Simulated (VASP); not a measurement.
Input of a VASP 6.6.1 run:

File INCAR:

```
PREC = Accurate
ENCUT = 520
EDIFF = 1E-6
ISMEAR = -1
SIGMA = 0.05
LREAL = F
LASPH = T
NELM = 60
ALGO = Fast
ISIF = 2
LWAVE = F
LCHARG = F
GGA = PE
NBANDS = 13
```

The input KPOINTS:

```
regular mesh
0
Gamma
  11 11 11
```

File POSCAR:

```
Be3Si
1.0
   -1.7055660000      1.7055660000      3.4231330000
    1.7055660000     -1.7055660000      3.4231330000
    1.7055660000      1.7055660000     -3.4231330000
Si Be
1 3
Direct
   -0.0087610000      0.0028260000     -0.0031370000
    0.4963370000      0.5046730000      0.0058320000
    0.2535590000      0.7455400000      0.4821410000
    0.7458840000      0.2511070000      0.4927950000
```

Potentials or basis: VASP PAW PBE potentials, release 64 (Si, Be).

Command:

```console
$ cat potpaw_PBE.64/Si/POTCAR potpaw_PBE.64/Be/POTCAR > POTCAR
$ mpirun -np 1 vasp_std > vasp.out
```

What does it give for the largest force?

0.335 eV/Å.

Estimate the pressure.

-0.7 GPa.

Forces in eV/Å, atoms in the order of the input:
```
Si  -0.097  0.084  0.195
Be  -0.096 -0.071  0.109
Be   0.185 -0.022 -0.279
Be   0.009  0.009 -0.025
```

Caveat: the cell differs from its parent crystal (atoms moved at random).

Run time: the PBE single point behind this (4 atoms in its input) took 3 min (wall time) on one MPI rank of Intel Xeon 8481C. The host was shared with other jobs.
